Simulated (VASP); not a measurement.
Set up this calculation in VASP 6.6.1, as the native input.

```
Task                   : relaxation of the atoms
Functional             : PBE
Potentials or basis    : VASP PAW PBE potentials, release 64 (Zr_sv, O)
Cutoff                 : 520 eV
k mesh                 : 2 × 2 × 2
Occupations            : gaussian, width 0.01 eV
Spin                   : no spin polarisation
Dipole correction      : no
Further INCAR settings : ALGO = Normal; EDIFF = 1e-07; IBRION = 2; EDIFFG = -0.025; NSW = 65
```

The structure of Zr8O15 (a cell with a defect) lies in POSCAR:

```
Zr8O15
1.0
   -5.1158283606      5.1158283606      0.0000000000
   -5.1158283606      0.0000000000      5.1158283606
    0.0000000000      5.1158283606      5.1158283606
Zr O
8 15
Direct
    1.0073277242      0.9952562843      0.4945776802
    0.5032680643      1.0003535100      0.5042634192
    1.0119872554      0.4823406036      0.4922704095
    0.9995858512      1.0188625571     -0.0039734528
    0.5000000000      0.5000000000      0.5000000000
    0.5000000000      1.0000000000      0.0000000000
    1.0000000000      0.5000000000      0.0000000000
    0.5000000000      0.5000000000      0.0000000000
    0.3750000000      0.8750000000      0.3750000000
    0.8750000000      0.3750000000      0.3750000000
    0.8750000000      0.8750000000      0.8750000000
    0.3750000000      0.3750000000      0.3750000000
    0.3750000000      0.8750000000      0.8750000000
    0.8750000000      0.3750000000      0.8750000000
    0.3750000000      0.3750000000      0.8750000000
    0.6250000000      0.6250000000      0.1250000000
    0.1234375073      0.6318059644      0.1236688693
    0.6170153561      0.1227039165      0.1314730686
    0.6176707047      0.6244766846      0.6388770742
    0.1198563368      0.1166349339      0.1412516271
    0.1233113018      0.6120648877      0.6249177595
    0.6326987482      0.1326389485      0.6294858875
    0.1250000000      0.1250000000      0.6250000000
```

This cell differs from its parent crystal: atoms taken out.

One way to write it, as run:

INCAR

```
PREC = Accurate ; ENCUT = 520
EDIFF = 1E-7 ; ISMEAR = 0
SIGMA = 0.01 ; LREAL = F
LASPH = T ; NELM = 120
ALGO = Normal ; ISIF = 2
LWAVE = F ; LCHARG = F
GGA = PE ; IBRION = 2
NSW = 65 ; EDIFFG = -0.025
GGA_COMPAT = F ; NELMIN = 4
KPAR = 2 ; NCORE = 2
```

KPOINTS

```
Automatic mesh
0
Gamma
  2 2 2
```

Potentials or basis: VASP PAW PBE potentials, release 64 (Zr_sv, O).

Command:

```console
$ cat potpaw_PBE.64/Zr_sv/POTCAR potpaw_PBE.64/O/POTCAR > POTCAR
$ mpirun -np 4 vasp_std > vasp.out
```

Results of the run:

```yaml
Energy_gained_by_relaxing: 49.8 meV/atom
Ionic_steps: 64
Pressure_after_relaxing: 3.5 GPa
Largest_force_after_relaxing: 0.022 eV/Å
Band_gap_on_the_k_mesh: 1.01 eV
```

Caveat: the k points lie up to 0.53 Å⁻¹ apart; the cell differs from its parent crystal (atoms taken out).

Run time: 52 min on 4 MPI ranks on AMD EPYC 7R43 64-Core Processor (Zen 3), on a shared host, peak memory 0.3 GiB a rank.
